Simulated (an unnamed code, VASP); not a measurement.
**Two plane-wave programs on BeS**

```xyz
2
Lattice="0.0000 2.4352 2.4352 2.4352 0.0000 2.4352 2.4352 2.4352 0.0000" Properties=species:S:1:pos:R:3 pbc="T T T"
Be    0.0000    0.0000    0.0000
S     1.2176    1.2176    1.2176
```

Alike in both runs: task single point; functional LDA; k mesh 6 × 6 × 6; occupations gaussian, width 0.1 eV; no spin polarisation.

```csv
,VASP,unnamed code
version,VASP 6.6.1,unnamed code
potentials or method,"VASP PAW LDA potentials, release 64 (Be, S), cutoff 600 eV","scalar-relativistic, plane waves, PAW"
valence electrons in the cell,8,8
```

```tsv
	VASP	unnamed code	unnamed code less VASP
gap on the k mesh at the Fermi level (eV)	2.93	2.92	-0.006
least direct gap on the mesh (eV)	5.55	5.52	-0.023
pressure (GPa)	-4.2	-4.3	-0.08
```

LDA's correlation is that of Perdew and Zunger in VASP and of Perdew and Wang (1992) in the unnamed code.

Run times:

|  | VASP | unnamed code |
| --- | --- | --- |
| wall time | not given | 0.58 s |
| run on | 1 core | 2 threads |
| processor | Intel Xeon 6975P-C | Intel Xeon Platinum 8259CL (Skylake/Cascade Lake) |
| launch command | `mpirun -np 1 vasp_std > vasp.out` | `dft run input.yaml --threads 2 --pin off --max-ram 5120MiB --backend cpu --events-out ev --progress --plain --runs-dir out` |

Each time is that of a single run on a host shared with other jobs, which can slow it. A run may also have computed things that aren't shown. The unnamed code was a development build.
